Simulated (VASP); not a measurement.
# BeSe (gw) (Imm2) in VASP: G0W0 quasiparticle levels with PBEsol

Aim: the G0W0 quasiparticle levels of BeSe (gw) with PBEsol.

All numbers are computed with VASP 6.6.1; they aren't measurements. Logs are shortened: lines on timing, memory, paths and dates and some standing lists are left out, and cuts for length are marked.

### Step 1. The cell of the first run

Symmetry: Imm2, No. 44, orthorhombic system. The conventional cell has a = 3.590 Å, b = 3.645 Å, c = 5.077 Å, α = 90.00°, β = 90.00°, γ = 90.00°. Be (site symmetry mm2) has 4 Se at 2.20 to 2.22 Å within 2.9 Å. Se (site symmetry mm2) has 4 Be at 2.20 to 2.22 Å within 2.9 Å.

### Step 2. G0W0 quasiparticle levels, PBEsol

POSCAR

```
BeSe
1.0
    0.0194000195      2.5581430938      2.5387430743
    2.5581430938      0.0194000195      2.5387430743
    2.5775431133      2.5775431133      0.0000000000
Be Se
1 1
Direct
    0.0009811719      0.0009811719     -0.0009811719
    0.2490188281      0.2490188281      0.2509811719
```

INCAR.step1

```
SYSTEM = BeSe
PREC = Accurate
ENCUT = 500
EDIFF = 1E-8
ISMEAR = 0
SIGMA = 0.01
LREAL = .False.
LASPH = .True.
NELM = 60
ALGO = Normal
LWAVE = .True.
LCHARG = .False.
GGA = PS
```

INCAR.step2

```
SYSTEM = BeSe
PREC = Accurate
ENCUT = 500
EDIFF = 1E-8
ISMEAR = 0
SIGMA = 0.01
LREAL = .False.
LASPH = .True.
NELM = 1
ALGO = Exact
LWAVE = .True.
LCHARG = .False.
GGA = PS
NBANDS = 79
LOPTICS = .True.
ISTART = 1
```

INCAR.step3

```
SYSTEM = BeSe
PREC = Accurate
ENCUT = 500
EDIFF = 1E-8
ISMEAR = 0
SIGMA = 0.01
LREAL = .False.
LASPH = .True.
ALGO = EVGW0
LWAVE = .False.
LCHARG = .False.
GGA = PS
NELMGW = 1
NBANDS = 79
ENCUTGW = 100.0
NOMEGA = 48
PRECFOCK = Fast
ISTART = 1
NBANDSGW = 12
```

KPOINTS

```
regular mesh
0
Gamma
  4 4 4
  0 0 0
```

Potentials or basis: VASP PAW PBE potentials, release 64 (Be_GW, Se_GW).

Launch:

```console
$ cat potpaw_PBE.64/Be_GW/POTCAR potpaw_PBE.64/Se_GW/POTCAR > POTCAR
$ cp INCAR.step1 INCAR
$ mpirun -np 1 vasp_std > vasp.out
$ cp INCAR.step2 INCAR
$ mpirun -np 1 vasp_std > vasp.out
$ cp INCAR.step3 INCAR
$ mpirun -np 1 vasp_std > vasp.out
```

OUTCAR:

```text
SYSTEM = BeSe
   PREC = Accurate
   ENCUT = 500
   EDIFF = 1E-8
   ISMEAR = 0
   LREAL = .False.
   LASPH = .True.
   GGA = PS
   NELMGW = 1
   ENCUTGW = 100.0
   PRECFOCK = Fast
   ISTART = 1

 ion  position               nearest neighbor table
   1  0.001  0.001  0.999-   2 2.20   2 2.20   2 2.22   2 2.22
   2  0.249  0.249  0.251-   1 2.20   1 2.20   1 2.22   1 2.22

  LATTYP: Found a body centered orthorhombic cell.
 ALAT       =     3.5903248871
 B/A-ratio  =     1.0152831688
 C/A-ratio  =     1.4142135624

  Lattice vectors:

 A1 = (   2.5581430938,   0.0194000195,  -2.5387430743)
 A2 = (  -2.5581430938,  -0.0194000195,  -2.5387430743)
 A3 = (   0.0194000195,   2.5581430938,   2.5387430743)

Analysis of symmetry for initial positions (statically):
=====================================================================
 Subroutine PRICEL returns:
 Original cell was already a primitive cell.

 Routine SETGRP: Setting up the symmetry group for a
 body centered orthorhombic supercell.

 Subroutine GETGRP returns: Found  4 space group operations
 (whereof  4 operations were pure point group operations)
 out of a pool of  8 trial point group operations.

The static configuration has the point symmetry C_2v.

Analysis of symmetry for dynamics (positions and initial velocities):
=====================================================================
 Subroutine PRICEL returns:
 Original cell was already a primitive cell.

 Routine SETGRP: Setting up the symmetry group for a
 body centered orthorhombic supercell.

 Subroutine GETGRP returns: Found  4 space group operations
 (whereof  4 operations were pure point group operations)
 out of a pool of  8 trial point group operations.

The dynamic configuration has the point symmetry C_2v.

 Subroutine INISYM returns: Found  4 space group operations
 (whereof  4 operations are pure point group operations),
[... 84 lines left out ...]
   LNONCOLLINEAR =      F non collinear calculations
   LSORBIT =      F    spin-orbit coupling
   LASPH  =      T    aspherical Exc in radial PAW
   ENCUT  =  500.0 eV  36.75 Ry    6.06 a.u.   6.57  6.57  6.65*2*pi/ulx,y,z
   NELM   =     60;   NELMIN=  2; NELMDL=  0     # of ELM steps
   EDIFF  = 0.1E-07   stopping-criterion for ELM
   LREAL  =      F    real-space projection
   EDIFFG = 0.1E-06   stopping-criterion for IOM
   NSW    =      0    number of steps for IOM
   IBRION =     -1    ionic relax: 0-MD 1-quasi-New 2-CG
   NFREE  =      0    steps in history (QN), initial steepest desc. (CG)
   ISIF   =      0    stress and relaxation
   ISYM   =      3    0-nonsym 1-usesym 2-fastsym
   POTIM  = 0.5000    time-step for ionic-motion
   TEBEG  =    0.0;   TEEND  =   0.0 temperature during run
   PSTRESS=    0.0 pullay stress
   NELECT =       8.0000    total number of electrons
   NUPDOWN=      -1.0000    fix difference up-down
   EMIN   =  10.00;   EMAX   =-10.00  energy-range for DOS
   EFERMI =   0.00;   METHOD = LEGACY
   ISMEAR =     0;   SIGMA  =   0.01  broadening in eV -4-tet -1-fermi 0-gaus
   EFERMI_NEDOS =   21; number of points for ismear=-14 and -15
   IALGO  =     38    algorithm
   IMIX   =      4    mixing-type and parameters
     AMIX     =   0.40;   BMIX     =  1.00
     AMIX_MAG =   1.60;   BMIX_MAG =  1.00
  volume/ion in A,a.u.               =      16.61       112.11
  Fermi-wavevector in a.u.,A,eV,Ry     =   1.018467  1.924624 14.112987  1.037275
  Thomas-Fermi vector in A             =   2.151926
   LORBIT       =      0    0 simple, 1 ext, 2 COOP (PROOUT), +10 PAW based schemes
   GGA     = PS    functional components
   LHFCALC =     T    Hartree Fock is set to
   PRECFOCK=fast      Normal, Fast or Accurate (Low or Medium for compatibility)
   ENCUT4O =  -1.0   cutoff for four orbital integrals eV
   NKREDX  =     1    reduce k-point grid by
   NKREDY  =     1    reduce k-point grid by
   NKREDZ  =     1    reduce k-point grid by
   AEXX    =    1.0000 exact exchange contribution
   HFSCREEN=    0.0000 screening length (either q_TF or 0.3 A-1)
   HFSCREENC=   0.0000 screening length for correlation (either q_TF or 0.3 A-1)
   ENCUTFOCK=  -1.0 apply spherical cutoff to Coloumb kernel
   IVDW    =     0    specifies the selected vdW correction
   LEPSILON=     F    determine dielectric tensor
   LRPA    =     F    only Hartree local field effects (RPA)
   LRPAFORCE           =     F    calculate RPA forces
   ENCUTGW             = 100.0    cutoff for response function in eV
   ENCUTGWSOFT         =  80.0    soft cutoff for Coulomb kernel in GW response function in eV
   ENCUTLF             =  -1.0    cutoff for local field effects
   NELMGW              =     1    number of iterations in solving QP/BSE equation
   NELMHF              =     1    number of iterations in the inner HF iteration
   NKREDLFX            =     1    NKREDLFY  =   1   NKREDLFZ  =   1
 non-spin polarized calculation
 Gauss-broadening in eV      SIGMA  =   0.01
  energy-cutoff  :      500.00
  volume of cell :       33.23
 maximum number of plane-waves:       869
 NGX is ok and might be reduce to    28
  NGX = 16; NGY = 16; NGZ = 16
   NGX = 13   NGY = 13   NGZ = 13
 maximum number of plane-waves:        80
 NGX is ok and might be reduce to    14

 QP shifts <psi_nk| G(iteration)W_0 |psi_nk>: iteration 1
 for sc-GW calculations column KS-energies equals QP-energies in previous step
 and V_xc(KS)=  KS-energies - (<T + V_ion + V_H > + <T+V_H+V_ion>^1  + <V_x>^1)

 k-point   1 :       0.0000    0.0000    0.0000
  band No.  KS-energies  QP-energies   sigma(KS)   V_xc(KS)     V^pw_x(r,r')   Z            occupation Imag(sigma)

      1     -10.7998     -11.6673     -13.4346     -12.2697     -20.1240       0.7447       2.0000       1.4138
      2       3.1151       2.4370     -13.4488     -12.5938     -15.0791       0.7930       2.0000       0.0716
      3       3.2168       2.5417     -13.4702     -12.6204     -15.0963       0.7944       2.0000       0.0715
      4       3.2418       2.5682     -13.4913     -12.6436     -15.1178       0.7948       2.0000       0.0713
      5       7.5355       8.2688      -9.2961     -10.2211      -5.0363       0.7928       0.0000      -0.0930
      6       8.0635       8.6583      -9.2250      -9.9806      -4.9587       0.7872       0.0000      -0.0916
      7       8.1673       8.7773      -9.2303     -10.0049      -4.9347       0.7875       0.0000      -0.0929
      8       8.2422       8.8457      -9.2352     -10.0025      -4.9302       0.7865       0.0000      -0.0929
      9      15.1926      15.4147      -8.3385      -8.6332      -2.4401       0.7537       0.0000      -0.3428
     10      15.6550      16.1531      -9.5342     -10.1794      -4.3117       0.7720       0.0000      -0.2552
     11      15.8276      16.3258      -9.5484     -10.1927      -4.2969       0.7733       0.0000      -0.2657
     12      17.5579      17.8344      -8.0762      -8.4333      -2.1975       0.7739       0.0000      -0.5322
[... 260 lines left out ...]
      1      -8.8612      -9.4167     -13.9579     -13.1946     -20.1538       0.7279       2.0000       1.0357
      2      -1.3454      -2.3468     -12.5496     -11.2074     -15.5164       0.7461       2.0000       0.1407
      3      -0.7973      -1.6959     -12.1955     -11.0135     -14.7568       0.7603       2.0000       0.1154
      4      -0.2798      -1.1271     -12.0505     -10.9480     -14.3522       0.7685       2.0000       0.1008
      5       9.2775       9.7267      -9.3224      -9.8904      -5.1156       0.7908       0.0000      -0.1021
      6      10.3825      11.0601      -9.0363      -9.9184      -3.9743       0.7683       0.0000      -0.1414
      7      10.5226      11.0134      -8.7958      -9.4230      -4.1384       0.7826       0.0000      -0.1197
      8      11.3820      12.0066     -10.1449     -10.9645      -5.1662       0.7620       0.0000      -0.1565
      9      16.5790      17.2213     -10.1428     -11.0049      -3.9787       0.7451       0.0000      -0.4869
     10      16.7916      17.4548      -9.6873     -10.5670      -3.6457       0.7539       0.0000      -0.4247
     11      19.3146      19.9195      -9.4919     -10.2825      -3.3026       0.7652       0.0000      -0.5937
     12      20.1412      20.6649      -9.2773      -9.9430      -3.0892       0.7866       0.0000      -0.8124
```

OUTCAR.step2:

```text
SYSTEM = BeSe
   PREC = Accurate
   ENCUT = 500
   EDIFF = 1E-8
[... 892 lines left out ...]
  --------------------------------------------------------------------------------------------------------------
     0.00000     8.22681     8.22681     8.19392     0.02900    -0.00000    -0.00000
     1.30330     8.58956     8.58956     8.55508     0.03348    -0.00000    -0.00000
     2.60660    10.00397    10.00397     9.96662     0.05475    -0.00000    -0.00000
     3.90990    14.88497    14.88497    14.99103     0.17475    -0.00000    -0.00000
     5.21321     6.76431     6.76431     9.25415     2.18107    -0.00000    -0.00000
     6.51651   -12.78615   -12.78615   -12.44982    -0.40609     0.00000     0.00000
[... 92 lines left out ...]
   127.72354     0.97741     0.97741     0.97740     0.00004     0.00000     0.00000
   129.02685     0.97788     0.97788     0.97787     0.00004     0.00000     0.00000
```

It took 2.8 min on 1 thread of Intel Xeon 8259CL, shared host; peak memory 0.43 GiB.

What came out:

* Band gap on the k mesh, mean-field level: 2.31 eV, indirect (least direct gap 4.29 eV)
* Quasiparticle gap: 3.37 eV
* Least direct quasiparticle gap: 5.70 eV

Caveat: the k points lie up to 0.54 Å⁻¹ apart; bands, screening cutoff and mesh are small and nothing is extrapolated, so the quasiparticle values aren't converged.
